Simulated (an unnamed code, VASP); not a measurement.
AlAg in VASP and in the unnamed code

File INCAR:

```
PREC = Accurate
ENCUT = 520
EDIFF = 1E-7
ISMEAR = -1
SIGMA = 0.1
LREAL = F
LASPH = T
NELM = 80
ALGO = Normal
ISIF = 2
LWAVE = F
LCHARG = F
GGA = CA
NBANDS = 14
```

File KPOINTS:

```
Automatic mesh
0
Gamma
  7 7 4
```

POSCAR

```
AlAg
1.0
    2.9263865500      0.0000000000      0.0000000000
   -1.4631932800      2.5343251000      0.0000000000
    0.0000000000      0.0000000000      4.4276044300
Al Ag
1 1
Direct
   -0.0062662428     -0.0270821900      0.5079242201
    0.6724324845      0.2834799006      0.0057715401
```

Input for the unnamed code:

```yaml
crystal:
  lattice:
    - [2.92638655, 0.0, 0.0]
    - [-1.46319328, 2.5343251, 0.0]
    - [0.0, 0.0, 4.42760443]
  atoms:
    - { symbol: Al, position: [-0.006266242846800615, -0.027082190022511145, 0.50792422010378] }
    - { symbol: Ag, position: [0.6724324844545063, 0.2834799006467771, 0.005771540127392791] }
kpoints:
  mp_grid:
    grid: [7, 7, 4]
hamiltonian:
  xc: lda
  pseudopotentials:
    kind: paw
scf:
  occupations:
    method: fermi_dirac
    width: 0.1
output:
  forces: true
```

Alike in both runs: task single point; functional LDA; k mesh 7 × 7 × 4; occupations fermi-dirac, width 0.1 eV; no spin polarisation.

```csv
,VASP,unnamed code
version,VASP 6.6.1,unnamed code
potentials or method,"VASP PAW LDA potentials, release 64 (Al, Ag)","plane waves, PAW"
plane-wave cutoff (eV),520,420
valence electrons in the cell,14,22
```

VASP gave:

* rms of the force components (eV/Å): 0.071

Task: Estimate the unnamed code's values.

Result: rms of the force components (eV/Å): 0.070.

LDA's correlation is that of Perdew and Zunger in VASP and of Perdew and Wang (1992) in the unnamed code. Atom by atom the forces differ by 0.001 eV/Å (rms over components). VASP's potentials hold 14 valence electrons a cell and the unnamed code's 22, so a difference there can come from the potentials and not from the codes.
